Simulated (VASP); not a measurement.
# Ru (P6_3/mmc) in VASP: notebook

Ru is run at these levels: PBEsol-based screened hybrid with 25 % exact exchange, HSE06; tasks: single point.

Everything below comes from runs of VASP 6.6.1. Logs are shortened: lines on timing, memory, paths and dates and some standing lists are left out, and cuts for length are marked.

## 1. The cell of the first run

It takes space group P6_3/mmc (No. 194, hexagonal). The conventional cell has a = 2.706 Å, b = 2.706 Å, c = 4.282 Å, α = 90.00°, β = 90.00°, γ = 120.00°. Ru (site symmetry -6m2) has 12 Ru at 2.65 to 2.71 Å within 3.5 Å.

## 2. Single point, PBEsol-based screened hybrid with 25 % exact exchange

The input, POSCAR:

```
Ru
1.0
    2.7058000000      0.0000000000      0.0000000000
   -1.3529000000      2.3432915376      0.0000000000
    0.0000000000      0.0000000000      4.2819000000
Ru
2
Direct
    0.6666666667      0.3333333333      0.7500000000
    0.3333333333      0.6666666667      0.2500000000
```

The input, INCAR.step1:

```
ALGO = Normal ; EDIFF = 1E-5
ENCUT = 450 ; GGA = PE
GGA_COMPAT = F ; ISIF = 2
ISMEAR = -1 ; KPAR = 8
LASPH = T ; LCHARG = F
LREAL = F ; LWAVE = T
NBANDS = 21 ; NELM = 120
PREC = Accurate ; SIGMA = 0.05
```

The input, INCAR.step2:

```
AEXX = 0.25 ; ALGO = Normal
EDIFF = 1E-6 ; ENCUT = 450
GGA = PS ; GGA_COMPAT = F
HFSCREEN = 0.207 ; ISIF = 2
ISMEAR = -1 ; ISTART = 1
KPAR = 8 ; LASPH = T
LCHARG = F ; LHFCALC = T
LREAL = F ; LWAVE = F
NBANDS = 21 ; NELM = 120
PREC = Accurate ; PRECFOCK = Normal
SIGMA = 0.05
```

The input, KPOINTS:

```
k-points
0
Gamma
  6 6 3
```

Potentials or basis: VASP PAW PBE potentials, release 64 (Ru_pv).

Run with:

```sh
> cat potpaw_PBE.64/Ru_pv/POTCAR > POTCAR
> cp INCAR.step1 INCAR
> mpirun -np 8 vasp_std > vasp.out
> cp INCAR.step2 INCAR
> mpirun -np 8 vasp_std > vasp.out
```

OUTCAR:

```text
AEXX = 0.25
   EDIFF = 1E-6
   ENCUT = 450
   GGA = PS
   HFSCREEN = 0.207
   ISIF = 2
   ISMEAR = -1
   ISTART = 1
   LASPH = T
   LHFCALC = T
   LREAL = F
   NELM = 120
   PREC = Accurate
   PRECFOCK = Normal

 ion  position               nearest neighbor table
   1  0.667  0.333  0.750-   2 2.65   2 2.65   2 2.65   2 2.65   2 2.65   2 2.65
   2  0.333  0.667  0.250-   1 2.65   1 2.65   1 2.65   1 2.65   1 2.65   1 2.65

  LATTYP: Found a hexagonal cell.
 ALAT       =     2.7058000000
 C/A-ratio  =     1.5824894671

  Lattice vectors:

 A1 = (   2.7058000000,   0.0000000000,   0.0000000000)
 A2 = (  -1.3529000000,   2.3432915376,   0.0000000000)
 A3 = (   0.0000000000,   0.0000000000,   4.2819000000)

Analysis of symmetry for initial positions (statically):
=====================================================================
 Subroutine PRICEL returns:
 Original cell was already a primitive cell.

 Routine SETGRP: Setting up the symmetry group for a
 hexagonal supercell.

 Subroutine GETGRP returns: Found 24 space group operations
 (whereof 12 operations were pure point group operations)
 out of a pool of 24 trial point group operations.

The static configuration has the point symmetry D_3d.
 The point group associated with its full space group is D_6h.

Analysis of symmetry for dynamics (positions and initial velocities):
=====================================================================
 Subroutine PRICEL returns:
 Original cell was already a primitive cell.

 Routine SETGRP: Setting up the symmetry group for a
 hexagonal supercell.

 Subroutine GETGRP returns: Found 24 space group operations
 (whereof 12 operations were pure point group operations)
 out of a pool of 24 trial point group operations.

The dynamic configuration has the point symmetry D_3d.
 The point group associated with its full space group is D_6h.

 Subroutine INISYM returns: Found 24 space group operations
 (whereof 12 operations are pure point group operations),
 and found     1 'primitive' translations

----------------------------------------------------------------------------------------

                                     Primitive cell

  volume of cell :      27.1493

  direct lattice vectors                    reciprocal lattice vectors
     2.705800000  0.000000000  0.000000000     0.369576465  0.213375072  0.000000000
    -1.352900000  2.343291538  0.000000000     0.000000000  0.426750144  0.000000000
     0.000000000  0.000000000  4.281900000     0.000000000  0.000000000  0.233541185

  length of vectors
     2.705800000  2.705800000  4.281900000     0.426750144  0.426750144  0.233541185

  position of ions in fractional coordinates (direct lattice)
     0.666666667  0.333333333  0.750000000
     0.333333333  0.666666667  0.250000000

  ion indices of the primitive-cell ions
   primitive index   ion index
                 1           1
                 2           2

----------------------------------------------------------------------------------------

 KPOINTS: k-points

Automatic generation of k-mesh.
 Grid dimensions read from file:
 generate k-points for:    6    6    3

 Generating k-lattice:

  Cartesian coordinates                     Fractional coordinates (reciprocal lattice)
     0.061596078  0.035562512  0.000000000     0.166666667  0.000000000  0.000000000
     0.000000000  0.071125024  0.000000000     0.000000000  0.166666667  0.000000000
     0.000000000  0.000000000  0.077847062     0.000000000  0.000000000  0.333333333

  Length of vectors
     0.071125024  0.071125024  0.077847062

  Shift w.r.t. Gamma in fractional coordinates (k-lattice)
     0.000000000  0.000000000  0.000000000

 Subroutine IBZKPT returns following result:
 ===========================================

 Found     14 irreducible k-points:

 Following reciprocal coordinates:
            Coordinates               Weight
  0.000000  0.000000  0.000000      1.000000
  0.166667  0.000000  0.000000      6.000000
  0.333333  0.000000  0.000000      6.000000
  0.500000  0.000000  0.000000      3.000000
  0.166667  0.166667  0.000000      6.000000
  0.333333  0.166667  0.000000     12.000000
  0.333333  0.333333  0.000000      2.000000
  0.000000  0.000000  0.333333      2.000000
  0.166667  0.000000  0.333333     12.000000
  0.333333  0.000000  0.333333     12.000000
  0.500000  0.000000  0.333333      6.000000
  0.166667  0.166667  0.333333     12.000000
  0.333333  0.166667  0.333333     24.000000
  0.333333  0.333333  0.333333      4.000000
   k-points           NKPTS =     14   k-points in BZ     NKDIM =    108   number of bands    NBANDS=     21
   number of dos      NEDOS =    301   number of ions     NIONS =      2
   total plane-waves  NPLWV =  12000
   dimension x,y,z NGX =    20 NGY =   20 NGZ =   30
   dimension x,y,z NGXF=    40 NGYF=   40 NGZF=   60
   ions per type =               2
   NGX,Y,Z   is equivalent  to a cutoff of  12.29, 12.29, 11.65 a.u.
   NGXF,Y,Z  is equivalent  to a cutoff of  24.58, 24.58, 23.30 a.u.
 SYSTEM =  unknown system
   PREC   = accura    normal or accurate (medium, high low for compatibility)
   ISTART =      1    job   : 0-new  1-cont  2-samecut
   ICHARG =      0    charge: 1-file 2-atom 10-const
   ISPIN  =      1    spin polarized calculation?
   LNONCOLLINEAR =      F non collinear calculations
   LSORBIT =      F    spin-orbit coupling
   LASPH  =      T    aspherical Exc in radial PAW
   ENCUT  =  450.0 eV  33.07 Ry    5.75 a.u.   4.68  4.68  7.41*2*pi/ulx,y,z
   NELM   =    120;   NELMIN=  2; NELMDL=  0     # of ELM steps
   EDIFF  = 0.1E-05   stopping-criterion for ELM
   LREAL  =      F    real-space projection
   EDIFFG = 0.1E-04   stopping-criterion for IOM
   NSW    =      0    number of steps for IOM
   IBRION =     -1    ionic relax: 0-MD 1-quasi-New 2-CG
   NFREE  =      0    steps in history (QN), initial steepest desc. (CG)
   ISIF   =      2    stress and relaxation
   ISYM   =      3    0-nonsym 1-usesym 2-fastsym
   POTIM  = 0.5000    time-step for ionic-motion
   TEBEG  =    0.0;   TEEND  =   0.0 temperature during run
   PSTRESS=    0.0 pullay stress
   NELECT =      28.0000    total number of electrons
   NUPDOWN=      -1.0000    fix difference up-down
   EMIN   =  10.00;   EMAX   =-10.00  energy-range for DOS
   EFERMI =   0.00;   METHOD = LEGACY
   ISMEAR =    -1;   SIGMA  =   0.05  broadening in eV -4-tet -1-fermi 0-gaus
   EFERMI_NEDOS =   21; number of points for ismear=-14 and -15
   IALGO  =     38    algorithm
   IMIX   =      1    mixing-type and parameters
     AMIX     =   0.40;   BMIX     =  1.00
     AMIX_MAG =   1.60;   BMIX_MAG =  1.00
  volume/ion in A,a.u.               =      13.57        91.61
  Fermi-wavevector in a.u.,A,eV,Ry     =   1.654022  3.125649 37.222674  2.735789
  Thomas-Fermi vector in A             =   2.742361
   LORBIT       =      0    0 simple, 1 ext, 2 COOP (PROOUT), +10 PAW based schemes
   GGA     = PS    functional components
   LHFCALC =     T    Hartree Fock is set to
   PRECFOCK=normal    Normal, Fast or Accurate (Low or Medium for compatibility)
   ENCUT4O =  -1.0   cutoff for four orbital integrals eV
   NKREDX  =     1    reduce k-point grid by
   NKREDY  =     1    reduce k-point grid by
   NKREDZ  =     1    reduce k-point grid by
   AEXX    =    0.2500 exact exchange contribution
   HFSCREEN=    0.2070 screening length (either q_TF or 0.3 A-1)
   HFSCREENC=   0.2070 screening length for correlation (either q_TF or 0.3 A-1)
   ENCUTFOCK=  -1.0 apply spherical cutoff to Coloumb kernel
   IVDW    =     0    specifies the selected vdW correction
   LEPSILON=     F    determine dielectric tensor
   LRPA    =     F    only Hartree local field effects (RPA)
 non-spin polarized calculation
  energy-cutoff  :      450.00
  volume of cell :       27.15
 maximum number of plane-waves:       601
 NGX is ok and might be reduce to    20

 number of electron      28.0000006 magnetization

 Free energy of the ion-electron system (eV)
  ---------------------------------------------------
  ext. energy  EPLUGINS =         0.00000000
  ---------------------------------------------------
  free energy    TOTEN  =       -22.88497396 eV

  energy without entropy =      -22.87511122  energy(sigma->0) =      -22.88004259

 E-fermi :  12.4147     XC(G=0): -11.5703

 val. band max:       12.3856351985   @ k =   0.1667   0.1667   0.0000
 cond. band min:      12.5080670712   @ k =   0.1667   0.0000   0.3333
 fundamental gap:      0.1224318726
 Fermi energy:        12.4146915795

 k-point     1 :       0.0000    0.0000    0.0000
  band No.  band energies     occupation
      1     -34.3461      2.00000
      2     -33.2686      2.00000
      3     -33.2686      2.00000
      4     -33.0702      2.00000
      5     -33.0702      2.00000
      6     -33.0070      2.00000
[... 13 lines left out ...]
     20      26.6075      0.00000
     21      26.6105      0.00000

 k-point     2 :       0.1667    0.0000    0.0000
  band No.  band energies     occupation
      1     -34.2379      2.00000
      2     -33.4885      2.00000
      3     -33.3416      2.00000
      4     -33.2976      2.00000
      5     -33.1027      2.00000
      6     -33.0619      2.00000
[... 13 lines left out ...]
     20      26.6079      0.00000
     21      26.6103      0.00000

 k-point     3 :       0.3333    0.0000    0.0000
  band No.  band energies     occupation
      1     -33.9771      2.00000
      2     -33.9277      2.00000
      3     -33.7233      2.00000
      4     -33.4791      2.00000
      5     -33.2162      2.00000
      6     -33.1735      2.00000
[... 13 lines left out ...]
     20      25.2000      0.00000
     21      26.6085      0.00000
[... 217 lines left out ...]
 k-point    13 :       0.3333    0.1667    0.3333
  band No.  band energies     occupation
      1     -34.1555      2.00000
      2     -34.0531      2.00000
      3     -33.6451      2.00000
      4     -33.4910      2.00000
      5     -33.3796      2.00000
      6     -33.2377      2.00000
[... 13 lines left out ...]
     20      26.5912      0.00000
     21      26.6098      0.00000

 k-point    14 :       0.3333    0.3333    0.3333
  band No.  band energies     occupation
      1     -34.0230      2.00000
      2     -34.0230      2.00000
      3     -33.8830      2.00000
      4     -33.6693      2.00000
      5     -33.2994      2.00000
      6     -33.2994      2.00000
[... 13 lines left out ...]
     20      26.3889      0.00000
     21      26.4023      0.00000

------------------------ aborting loop because EDIFF is reached ----------------------------------------

  FORCE on cell =-STRESS in cart. coord.  units (eV):
  Direction    XX          YY          ZZ          XY          YZ          ZX
  --------------------------------------------------------------------------------------
  -------------------------------------------------------------------------------------
  Total       -2.1009101     -2.1009101     -3.4018218      0.0000000     -0.0000000      0.0000000
  in kB     -123.9822530   -123.9822530   -200.7537244      0.0000000     -0.0000000      0.0000000
  external PRESSURE =    -149.5727435 kB  Pullay stress =       0.0000000 kB

 VOLUME and BASIS-vectors are now :
 -----------------------------------------------------------------------------
  energy-cutoff  :      450.00
  volume of cell :       27.15
      direct lattice vectors                 reciprocal lattice vectors
     2.705800000  0.000000000  0.000000000     0.369576465  0.213375072  0.000000000
    -1.352900000  2.343291538  0.000000000     0.000000000  0.426750144  0.000000000
     0.000000000  0.000000000  4.281900000     0.000000000  0.000000000  0.233541185

 POSITION                                       TOTAL-FORCE (eV/Angst)
 -----------------------------------------------------------------------------------
      1.35290      0.78110      3.21143        -0.000000      0.000000      0.000000
     -0.00000      1.56219      1.07048         0.000000     -0.000000     -0.000000
 -----------------------------------------------------------------------------------
    total drift:                               -0.000000      0.000000     -0.000000

  FREE ENERGIE OF THE ION-ELECTRON SYSTEM (eV)
  ---------------------------------------------------
  free  energy   TOTEN  =       -22.8849739577 eV

  energy  without entropy=      -22.8751112233  energy(sigma->0) =      -22.88004259
```

Wall time 4.5 min (8 MPI ranks of Intel Xeon Platinum 8259CL at 2.50GHz (Skylake/Cascade Lake), shared host); peak memory 0.23 GiB.

Results:

```
Free energy            : -22.8850 eV
Pressure               : -15.0 GPa
Band gap on the k mesh : zero (bands 14 and 15 overlap by 3.75 eV)
```

Stress tensor (GPa, compression positive):
```
-12.40   0.00   0.00
  0.00 -12.40   0.00
  0.00   0.00 -20.08
```

Caveat: the k points lie up to 0.49 Å⁻¹ apart, too coarse for converged energies and pressures of a metal; the PAW data sets were made with another functional, which shifts forces and pressure a little.

## 3. Single point, HSE06

POSCAR is that of step 2.

The input, INCAR.step1:

```
  PREC = Accurate
  ENCUT = 400
  EDIFF = 1E-5
  ISMEAR = -1
  SIGMA = 0.05
  LREAL = F
  LASPH = T
  NELM = 120
  ALGO = Normal
  ISIF = 2
  LWAVE = T
  LCHARG = F
  GGA = PE
  NBANDS = 21
  GGA_COMPAT = F
```

The input, INCAR.step2:

```
  PREC = Accurate
  ENCUT = 400
  EDIFF = 1E-6
  ISMEAR = -1
  SIGMA = 0.05
  LREAL = F
  LASPH = T
  NELM = 120
  ALGO = Normal
  ISIF = 2
  LWAVE = F
  LCHARG = F
  GGA = PE
  LHFCALC = T
  HFSCREEN = 0.2079
  PRECFOCK = Normal
  ISTART = 1
  NBANDS = 21
  GGA_COMPAT = F
```

The input, KPOINTS:

```
Automatic mesh
0
Gamma
  6 6 4
```

Potentials or basis: VASP PAW PBE potentials, release 64 (Ru_pv).

Run with:

```sh
> cat potpaw_PBE.64/Ru_pv/POTCAR > POTCAR
> cp INCAR.step1 INCAR
> mpirun -np 1 vasp_std > vasp.out
> cp INCAR.step2 INCAR
> mpirun -np 1 vasp_std > vasp.out
```

It took 75 min on 1 thread of Intel Xeon 8259CL, shared host; peak memory 0.24 GiB.

It converged, with:

```
Free energy            : -21.5946 eV
Pressure               : -9.1 GPa
Band gap on the k mesh : zero (bands 14 and 15 overlap by 3.59 eV)
```

Stress tensor (GPa, compression positive):
```
 -6.72   0.00   0.00
  0.00  -6.72   0.00
  0.00   0.00 -13.85
```

Levels at points of the mesh, in eV from the Fermi level:
```
           k point  band 10  band 11  band 12  band 13  band 14  band 15  band 16  band 17  band 18  band 19
(0.00, 0.00, 0.00)    -3.40    -3.16    -2.65    -2.65    -2.10    -2.10     1.10     1.19     1.19    11.25
(0.50, 0.00, 0.00)    -3.96    -2.77    -2.29    -2.08     1.49     1.94     1.97     4.46     6.69    11.93
(0.00, 0.00, 0.50)    -3.64    -3.64    -3.64    -3.39    -3.39     0.39     0.39     0.39     0.39    14.04
(0.50, 0.00, 0.50)    -5.58    -1.63    -1.63     0.30     0.30     1.77     1.77     3.61     3.61    11.46
```

Caveat: the k points lie up to 0.45 Å⁻¹ apart, too coarse for converged energies and pressures of a metal; the PAW data sets were made with another functional, which shifts forces and pressure a little.

The gap in the log of VASP goes by the Fermi energy; the results here count the filled bands.